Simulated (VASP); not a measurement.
A run of VASP 6.6.1:

Contents of INCAR:

```
  ALGO = Normal
  EDIFF = 1E-6
  ENCUT = 520
  GGA = PE
  GGA_COMPAT = False
  ISIF = 2
  ISMEAR = -1
  LASPH = True
  LCHARG = True
  LELF = True
  LREAL = False
  LVHAR = True
  LWAVE = False
  NBANDS = 102
  NELM = 120
  PREC = Accurate
  SIGMA = 0.01
```

File KPOINTS:

```
k-points
0
Gamma
  1 1 1
```

File POSCAR:

```
Hf8O15
1.0
   -0.8929106200      5.2124939800      5.2775973300
    4.2687115500      0.0000000000      5.2725637200
    5.1616221700      5.2124939800     -0.0050336100
Hf O
8 15
Direct
    0.4413935945      0.2665291216      0.0151843909
    0.9416876437      0.7644862652      0.5130990724
    0.0086464675      0.7798569411      0.9450449937
    0.5070654546      0.2791218844      0.4460437517
    0.0549168761      0.2343377262      0.4888642795
    0.5548531478      0.7303669257      0.9936499356
    0.4911359638      0.7161516077      0.5572215060
    0.9884777515      0.2150258874      0.0588514197
    0.1308493238      0.8411541736      0.6108977199
    0.5575662039      0.6148334224      0.2990509964
    0.1052027685      0.4184442796      0.1356834570
    0.6090812149      0.9132465190      0.6293409348
    0.3705428849      0.6517340572      0.8952790087
    0.8656255998      0.1559599606      0.3896178643
    0.3927514324      0.0861995998      0.3619258900
    0.8850359968      0.5819221221      0.8717566316
    0.3017102081      0.0314819470      0.0464001220
    0.8007913782      0.5219319897      0.5537005459
    0.0549626471      0.1195298258      0.8002889881
    0.1976793247      0.4739595589      0.4477604615
    0.6975462462      0.9792147390      0.9502749375
    0.4461993666      0.3821181035      0.6980348566
    0.9477863231      0.8783130522      0.1998767769
```

Potentials or basis: VASP PAW PBE potentials, release 64 (Hf_pv, O).

Launch:

```console
$ cat potpaw_PBE.64/Hf_pv/POTCAR potpaw_PBE.64/O/POTCAR > POTCAR
$ mpirun -np 1 vasp_gam > vasp.out
```

Hardware: 1 thread of Intel(R) Xeon(R) 6975P-C (Granite Rapids), with other jobs on the host.

Q: Estimate the wall time of this run.

A: Wall time 37 s on 1 thread of Intel(R) Xeon(R) 6975P-C (Granite Rapids), with other jobs on the host, peak memory 0.37 GiB. Counts: scf iterations 16, k points 1.
